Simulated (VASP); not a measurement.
Here is a VASP 6.6.1 calculation.

File POSCAR:

```
MgO
1.0
    0.0000000000      2.1790000000      2.1790000000
    2.1790000000      0.0000000000      2.1790000000
    2.1790000000      2.1790000000      0.0000000000
Mg O
1 1
Direct
    0.0000000000      0.0000000000      0.0000000000
    0.5000000000      0.5000000000      0.5000000000
```

The input INCAR.step1:

```
  PREC = Accurate
  ENCUT = 660
  ISMEAR = 0
  SIGMA = 0.01
  LREAL = False
  LASPH = True
  NELM = 120
  NBANDS = 11
  GGA = PE
  ALGO = Normal
  EDIFF = 1E-5
  LWAVE = True
  LCHARG = False
  GGA_COMPAT = False
```

Contents of INCAR.step2:

```
  PREC = Accurate
  ENCUT = 660
  EDIFF = 1E-6
  ISMEAR = 0
  SIGMA = 0.01
  LREAL = False
  LASPH = True
  NELM = 120
  ALGO = Normal
  ISIF = 2
  LWAVE = False
  LCHARG = True
  METAGGA = R2SCAN
  LMIXTAU = True
  LELF = True
  LVHAR = True
  NBANDS = 11
  ISTART = 1
  GGA_COMPAT = False
```

The input KPOINTS:

```
regular mesh
0
Gamma
  8 8 8
```

Potentials or basis: VASP PAW PBE potentials, release 64 (Mg, O).

Launch:

```bash
$ cat potpaw_PBE.64/Mg/POTCAR potpaw_PBE.64/O/POTCAR > POTCAR
$ cp INCAR.step1 INCAR
$ mpirun -np 1 vasp_std > vasp.out
$ cp INCAR.step2 INCAR
$ mpirun -np 1 vasp_std > vasp.out
```

(1) What does it give for the pressure?

(2) Predict the band gap on the k mesh.

## Answers

(1) -15.7 GPa.

(2) 4.64 eV.

Caveat: the cell stands under tension; the PAW data sets were made with another functional, which shifts forces and pressure a little.

The r2SCAN single point behind this (2 atoms in its input) took 31 s of wall time on one MPI rank of Intel Xeon 8481C. The host was shared with other jobs, which can slow a run.
